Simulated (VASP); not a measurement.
A run of VASP 6.6.1 is set up as follows.

INCAR

```
PREC = Accurate
ENCUT = 400
EDIFF = 1E-6
ISMEAR = 0
SIGMA = 0.05
LREAL = False
LASPH = True
NELM = 120
ALGO = Normal
ISIF = 2
LWAVE = False
LCHARG = True
LDIPOL = True
IDIPOL = 3
DIPOL = 0.5 0.5 0.358
GGA = PE
IVDW = 12
LELF = True
LVHAR = True
LVACPOTAV = True
NBANDS = 16
GGA_COMPAT = False
NELMDL = -8
```

Contents of KPOINTS:

```
Automatic mesh
0
Gamma
  9 9 1
```

Contents of POSCAR:

```
AlAs
1.0
    4.0381638196      0.0000000000      0.0000000000
   -2.0190819098      3.4971524524      0.0000000000
    0.0000000000      0.0000000000     18.4172774201
Al As
2 2
Direct
    0.3333333333      0.6666666667      0.2692384220
    1.0000000000      0.0000000000      0.4716917285
    0.6666666667      0.3333333333      0.2443357885
    0.6666666667      0.3333333333      0.4467890950
```

Potentials or basis: VASP PAW PBE potentials, release 64 (Al, As).

The run is started by

```bash
$ cat potpaw_PBE.64/Al/POTCAR potpaw_PBE.64/As/POTCAR > POTCAR
$ mpirun -np 1 vasp_std > vasp.out
```

(1) Predict the dispersion energy per atom.

(2) What does it give for the largest force?

(3) What does it give for the band gap on the k mesh?

## Answers

(1) -0.194 eV.

(2) 0.309 eV/Å.

(3) 0.63 eV (least direct gap 0.97 eV).

Caveat: the cell differs from its parent crystal (layers slid over each other); semilocal functionals underestimate gaps, and a narrow one can read as zero.

The PBE+D3(BJ) single point behind this (4 atoms in its input) took 89 s of wall time on one MPI rank of Intel Xeon 8481C. The host was shared with other jobs, which can slow a run.
